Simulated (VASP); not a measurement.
# BaZrO3 (Pm-3m) in VASP: a series of runs

BaZrO3 is run at these levels: PBE; tasks: single point.

Program: VASP 6.6.1. These are calculated values, not measurements. Logs are shortened: lines on timing, memory, paths and dates and some standing lists are left out, and cuts for length are marked.

**1. The cell of the first run**

The structure is cubic, space group Pm-3m (No. 221). Conventional cell: a = 4.100 Å, b = 4.100 Å, c = 4.100 Å, α = 90.00°, β = 90.00°, γ = 90.00°. Ba (site symmetry m-3m) has 12 O at 2.90 Å and 8 Zr at 3.55 Å within 3.8 Å. Zr (site symmetry m-3m) has 6 O at 2.05 Å within 2.7 Å. Within 2.7 Å of O (site symmetry 4/mmm) lie 2 Zr at 2.05 Å.

**2. Single point, PBE (equal strain along all axes, cell held: -3.0 %)**

Input file INCAR:

```
SYSTEM = BaZrO3
PREC = Accurate
ENCUT = 1340
EDIFF = 1E-6
ISMEAR = 0
SIGMA = 0.02
LREAL = .FALSE.
LASPH = .TRUE.
NELM = 120
ALGO = Normal
ISIF = 2
LWAVE = .FALSE.
LCHARG = .FALSE.
GGA = PE
NBANDS = 28
GGA_COMPAT = .FALSE.
```

Input file KPOINTS:

```
regular mesh
0
G
  6 6 6
  0 0 0
```

Input file POSCAR:

```
BaZrO3
1.0
    4.1000074701      0.0000000000      0.0000000000
    0.0000000000      4.1000074701      0.0000000000
    0.0000000000      0.0000000000      4.1000074701
Ba Zr O
1 1 3
Direct
    0.0000000000      0.0000000000      0.0000000000
    0.5000000000      0.5000000000      0.5000000000
    0.5000000000      0.0000000000      0.5000000000
    0.5000000000      0.5000000000      0.0000000000
    0.0000000000      0.5000000000      0.5000000000
```

Potentials or basis: VASP PAW PBE potentials, release 64 (Ba_sv, Zr_sv, O_h).

Launch:

```console
> cat potpaw_PBE.64/Ba_sv/POTCAR potpaw_PBE.64/Zr_sv/POTCAR potpaw_PBE.64/O_h/POTCAR > POTCAR
> mpirun -np 1 vasp_std > vasp.out
```

OUTCAR:

```text
SYSTEM = BaZrO3
   PREC = Accurate
   ENCUT = 1340
   EDIFF = 1E-6
   ISMEAR = 0
   LREAL = .FALSE.
   LASPH = .TRUE.
   NELM = 120
   ISIF = 2
   GGA = PE

 ion  position               nearest neighbor table
   1  0.000  0.000  0.000-   3 2.90   4 2.90   5 2.90   3 2.90   5 2.90   4 2.90   5 2.90   5 2.90
                             3 2.90   4 2.90   3 2.90   4 2.90   2 3.55   2 3.55   2 3.55   2 3.55
   2  0.500  0.500  0.500-   3 2.05   4 2.05   5 2.05   4 2.05   3 2.05   5 2.05   1 3.55   1 3.55
                             1 3.55   1 3.55   1 3.55   1 3.55   1 3.55   1 3.55
   3  0.500  0.000  0.500-   2 2.05   2 2.05   1 2.90   1 2.90   1 2.90   1 2.90
   4  0.500  0.500  0.000-   2 2.05   2 2.05   1 2.90   1 2.90   1 2.90   1 2.90
   5  0.000  0.500  0.500-   2 2.05   2 2.05   1 2.90   1 2.90   1 2.90   1 2.90

  LATTYP: Found a simple cubic cell.
 ALAT       =     4.1000074701

  Lattice vectors:

 A1 = (   4.1000074701,   0.0000000000,   0.0000000000)
 A2 = (   0.0000000000,   4.1000074701,   0.0000000000)
 A3 = (   0.0000000000,   0.0000000000,   4.1000074701)

Analysis of symmetry for initial positions (statically):
=====================================================================
 Subroutine PRICEL returns:
 Original cell was already a primitive cell.

 Routine SETGRP: Setting up the symmetry group for a
 simple cubic supercell.

 Subroutine GETGRP returns: Found 48 space group operations
 (whereof 48 operations were pure point group operations)
 out of a pool of 48 trial point group operations.

The static configuration has the point symmetry O_h .

Analysis of symmetry for dynamics (positions and initial velocities):
=====================================================================
 Subroutine PRICEL returns:
 Original cell was already a primitive cell.

 Routine SETGRP: Setting up the symmetry group for a
 simple cubic supercell.

 Subroutine GETGRP returns: Found 48 space group operations
 (whereof 48 operations were pure point group operations)
 out of a pool of 48 trial point group operations.

The dynamic configuration has the point symmetry O_h .

 Subroutine INISYM returns: Found 48 space group operations
 (whereof 48 operations are pure point group operations),
 and found     1 'primitive' translations

----------------------------------------------------------------------------------------

                                     Primitive cell

  volume of cell :      68.9214

  direct lattice vectors                    reciprocal lattice vectors
     4.100007470  0.000000000  0.000000000     0.243901995  0.000000000  0.000000000
     0.000000000  4.100007470  0.000000000     0.000000000  0.243901995  0.000000000
     0.000000000  0.000000000  4.100007470     0.000000000  0.000000000  0.243901995

  length of vectors
     4.100007470  4.100007470  4.100007470     0.243901995  0.243901995  0.243901995

  position of ions in fractional coordinates (direct lattice)
     0.000000000  0.000000000  0.000000000
     0.500000000  0.500000000  0.500000000
     0.500000000  0.000000000  0.500000000
     0.500000000  0.500000000  0.000000000
     0.000000000  0.500000000  0.500000000

  ion indices of the primitive-cell ions
   primitive index   ion index
                 1           1
                 2           2
                 3           3
                 4           4
                 5           5

----------------------------------------------------------------------------------------

 KPOINTS: regular mesh

Automatic generation of k-mesh.
 Grid dimensions read from file:
 generate k-points for:    6    6    6

 Generating k-lattice:

  Cartesian coordinates                     Fractional coordinates (reciprocal lattice)
     0.040650332  0.000000000  0.000000000     0.166666667  0.000000000  0.000000000
     0.000000000  0.040650332  0.000000000     0.000000000  0.166666667  0.000000000
     0.000000000  0.000000000  0.040650332     0.000000000  0.000000000  0.166666667

  Length of vectors
     0.040650332  0.040650332  0.040650332

  Shift w.r.t. Gamma in fractional coordinates (k-lattice)
     0.000000000  0.000000000  0.000000000

 Subroutine IBZKPT returns following result:
 ===========================================

 Found     20 irreducible k-points:

 Following reciprocal coordinates:
            Coordinates               Weight
  0.000000  0.000000  0.000000      1.000000
  0.166667  0.000000  0.000000      6.000000
  0.333333  0.000000  0.000000      6.000000
  0.500000  0.000000  0.000000      3.000000
  0.166667  0.166667  0.000000     12.000000
  0.333333  0.166667  0.000000     24.000000
[... 12 lines left out ...]
  0.500000  0.500000  0.333333      6.000000
  0.500000  0.500000  0.500000      1.000000
   k-points           NKPTS =     20   k-points in BZ     NKDIM =     20   number of bands    NBANDS=     28
   number of dos      NEDOS =    301   number of ions     NIONS =      5
   total plane-waves  NPLWV = 125000
   dimension x,y,z NGX =    50 NGY =   50 NGZ =   50
   dimension x,y,z NGXF=   100 NGYF=  100 NGZF=  100
   ions per type =               1   1   3
   NGX,Y,Z   is equivalent  to a cutoff of  20.27, 20.27, 20.27 a.u.
   NGXF,Y,Z  is equivalent  to a cutoff of  40.55, 40.55, 40.55 a.u.
 SYSTEM =  BaZrO3
   PREC   = accura    normal or accurate (medium, high low for compatibility)
   ISTART =      0    job   : 0-new  1-cont  2-samecut
   ICHARG =      2    charge: 1-file 2-atom 10-const
   ISPIN  =      1    spin polarized calculation?
   LNONCOLLINEAR =      F non collinear calculations
   LSORBIT =      F    spin-orbit coupling
   LASPH  =      T    aspherical Exc in radial PAW
   ENCUT  = 1340.0 eV  98.49 Ry    9.92 a.u.  12.24 12.24 12.24*2*pi/ulx,y,z
   NELM   =    120;   NELMIN=  2; NELMDL= -5     # of ELM steps
   EDIFF  = 0.1E-05   stopping-criterion for ELM
   LREAL  =      F    real-space projection
   EDIFFG = 0.1E-04   stopping-criterion for IOM
   NSW    =      0    number of steps for IOM
   IBRION =     -1    ionic relax: 0-MD 1-quasi-New 2-CG
   NFREE  =      0    steps in history (QN), initial steepest desc. (CG)
   ISIF   =      2    stress and relaxation
   ISYM   =      2    0-nonsym 1-usesym 2-fastsym
   POTIM  = 0.5000    time-step for ionic-motion
   TEBEG  =    0.0;   TEEND  =   0.0 temperature during run
   PSTRESS=    0.0 pullay stress
   NELECT =      40.0000    total number of electrons
   NUPDOWN=      -1.0000    fix difference up-down
   EMIN   =  10.00;   EMAX   =-10.00  energy-range for DOS
   EFERMI =   0.00;   METHOD = LEGACY
   ISMEAR =     0;   SIGMA  =   0.02  broadening in eV -4-tet -1-fermi 0-gaus
   EFERMI_NEDOS =   21; number of points for ismear=-14 and -15
   IALGO  =     38    algorithm
   IMIX   =      4    mixing-type and parameters
     AMIX     =   0.40;   BMIX     =  1.00
     AMIX_MAG =   1.60;   BMIX_MAG =  1.00
  volume/ion in A,a.u.               =      13.78        93.02
  Fermi-wavevector in a.u.,A,eV,Ry     =   1.365558  2.580531 25.371449  1.864749
  Thomas-Fermi vector in A             =   2.491776
   LORBIT       =      0    0 simple, 1 ext, 2 COOP (PROOUT), +10 PAW based schemes
   GGA     = PE    functional components
   LHFCALC =     F    Hartree Fock is set to
   AEXX    =    0.0000 exact exchange contribution
   IVDW    =     0    specifies the selected vdW correction
   LEPSILON=     F    determine dielectric tensor
   LRPA    =     F    only Hartree local field effects (RPA)
 non-spin polarized calculation
 Gauss-broadening in eV      SIGMA  =   0.02
  energy-cutoff  :     1340.00
  volume of cell :       68.92
 maximum number of plane-waves:      7705
 NGX is ok and might be reduce to    50
   NGX = 25   NGY = 25   NGZ = 25

 number of electron      40.0000003 magnetization

 Free energy of the ion-electron system (eV)
  ---------------------------------------------------
  ext. energy  EPLUGINS =         0.00000000
  ---------------------------------------------------
  free energy    TOTEN  =       -41.37826732 eV

  energy without entropy =      -41.37826732  energy(sigma->0) =      -41.37826732

 E-fermi :   4.6891     XC(G=0): -11.1124

 val. band max:        4.6066215280   @ k =   0.5000   0.5000   0.5000
 cond. band min:       7.9387173659   @ k =   0.0000   0.0000   0.0000
 fundamental gap:      3.3320958379
 Fermi energy:         4.6891112420

 k-point     1 :       0.0000    0.0000    0.0000
  band No.  band energies     occupation
      1     -41.9959      2.00000
      2     -20.5129      2.00000
      3     -20.2561      2.00000
      4     -20.2561      2.00000
      5     -20.2561      2.00000
      6     -11.8650      2.00000
[... 20 lines left out ...]
     27      12.7844      0.00000
     28      12.7844      0.00000

 k-point     2 :       0.1667    0.0000    0.0000
  band No.  band energies     occupation
      1     -41.9947      2.00000
      2     -20.5910      2.00000
      3     -20.2536      2.00000
      4     -20.2536      2.00000
      5     -20.2446      2.00000
      6     -11.8991      2.00000
[... 20 lines left out ...]
     27      12.7876      0.00000
     28      13.1924      0.00000

 k-point     3 :       0.3333    0.0000    0.0000
  band No.  band energies     occupation
      1     -41.9922      2.00000
      2     -20.7459      2.00000
      3     -20.2486      2.00000
      4     -20.2486      2.00000
      5     -20.2130      2.00000
      6     -12.0539      2.00000
[... 20 lines left out ...]
     27      12.7892      0.00000
     28      13.1924      0.00000

 k-point     4 :       0.5000    0.0000    0.0000
  band No.  band energies     occupation
      1     -41.9910      2.00000
      2     -20.8208      2.00000
      3     -20.2461      2.00000
      4     -20.2461      2.00000
      5     -20.1954      2.00000
      6     -12.1342      2.00000
[... 20 lines left out ...]
     27      12.7840      0.00000
     28      13.5661      0.00000

 k-point     5 :       0.1667    0.1667    0.0000
  band No.  band energies     occupation
      1     -41.9934      2.00000
      2     -20.6104      2.00000
      3     -20.3443      2.00000
      4     -20.2512      2.00000
      5     -20.2029      2.00000
      6     -11.8528      2.00000
[... 20 lines left out ...]
     27      13.1239      0.00000
     28      13.2534      0.00000

 k-point     6 :       0.3333    0.1667    0.0000
  band No.  band energies     occupation
      1     -41.9910      2.00000
      2     -20.7122      2.00000
      3     -20.3627      2.00000
      4     -20.2463      2.00000
      5     -20.2092      2.00000
      6     -11.9246      2.00000
[... 339 lines left out ...]
      5     -20.3027      2.00000
      6     -10.9658      2.00000
[... 20 lines left out ...]
     27      13.2868      0.00000
     28      13.2868      0.00000

 k-point    18 :       0.5000    0.3333    0.3333
  band No.  band energies     occupation
      1     -41.9837      2.00000
      2     -20.6062      2.00000
      3     -20.5013      2.00000
      4     -20.4980      2.00000
      5     -20.3340      2.00000
      6     -10.9040      2.00000
[... 20 lines left out ...]
     27      13.2765      0.00000
     28      13.9912      0.00000

 k-point    19 :       0.5000    0.5000    0.3333
  band No.  band energies     occupation
      1     -41.9825      2.00000
      2     -20.5800      2.00000
      3     -20.5800      2.00000
      4     -20.4963      2.00000
      5     -20.3455      2.00000
      6     -10.7948      2.00000
[... 20 lines left out ...]
     27      13.5491      0.00000
     28      14.3357      0.00000

 k-point    20 :       0.5000    0.5000    0.5000
  band No.  band energies     occupation
      1     -41.9813      2.00000
      2     -20.5764      2.00000
      3     -20.5764      2.00000
      4     -20.5764      2.00000
      5     -20.3331      2.00000
      6     -10.4363      2.00000
[... 20 lines left out ...]
     27      14.1976      0.00000
     28      14.1976      0.00000

------------------------ aborting loop because EDIFF is reached ----------------------------------------

  FORCE on cell =-STRESS in cart. coord.  units (eV):
  Direction    XX          YY          ZZ          XY          YZ          ZX
  --------------------------------------------------------------------------------------
  -------------------------------------------------------------------------------------
  Total        7.7433971      7.7433971      7.7433971      0.0000000      0.0000000     -0.0000000
  in kB      180.0064933    180.0064933    180.0064933      0.0000000      0.0000000     -0.0000000
  external PRESSURE =     180.0064933 kB  Pullay stress =       0.0000000 kB

 VOLUME and BASIS-vectors are now :
 -----------------------------------------------------------------------------
  energy-cutoff  :     1340.00
  volume of cell :       68.92
      direct lattice vectors                 reciprocal lattice vectors
     4.100007470  0.000000000  0.000000000     0.243901995  0.000000000  0.000000000
     0.000000000  4.100007470  0.000000000     0.000000000  0.243901995  0.000000000
     0.000000000  0.000000000  4.100007470     0.000000000  0.000000000  0.243901995

 POSITION                                       TOTAL-FORCE (eV/Angst)
 -----------------------------------------------------------------------------------
      0.00000      0.00000      0.00000         0.000000      0.000000      0.000000
      2.05000      2.05000      2.05000         0.000000      0.000000      0.000000
      2.05000      0.00000      2.05000         0.000000      0.000000      0.000000
      2.05000      2.05000      0.00000         0.000000      0.000000      0.000000
      0.00000      2.05000      2.05000         0.000000      0.000000      0.000000
 -----------------------------------------------------------------------------------
    total drift:                                0.000000     -0.000000      0.000000

  FREE ENERGIE OF THE ION-ELECTRON SYSTEM (eV)
  ---------------------------------------------------
  free  energy   TOTEN  =       -41.3782673216 eV

  energy  without entropy=      -41.3782673216  energy(sigma->0) =      -41.37826732
```

Wall time 2.7 min (1 thread of Intel Xeon Platinum 8259CL at 2.50GHz (Skylake/Cascade Lake), shared host); peak memory 0.45 GiB.

Results:

| Property | Result |
| --- | --- |
| Free energy | -41.3783 eV |
| Pressure | 18.0 GPa |
| Band gap on the k mesh | 3.33 eV (least direct gap 3.46 eV) |

Caveat: the cell differs from its parent crystal (equal strain along all axes, cell held: -3.0 %); the cell stands under pressure; spin-orbit coupling is left out, which moves the levels of the heavy elements. A k mesh can miss the band edges.

(Part 1 of 2 ends here.)
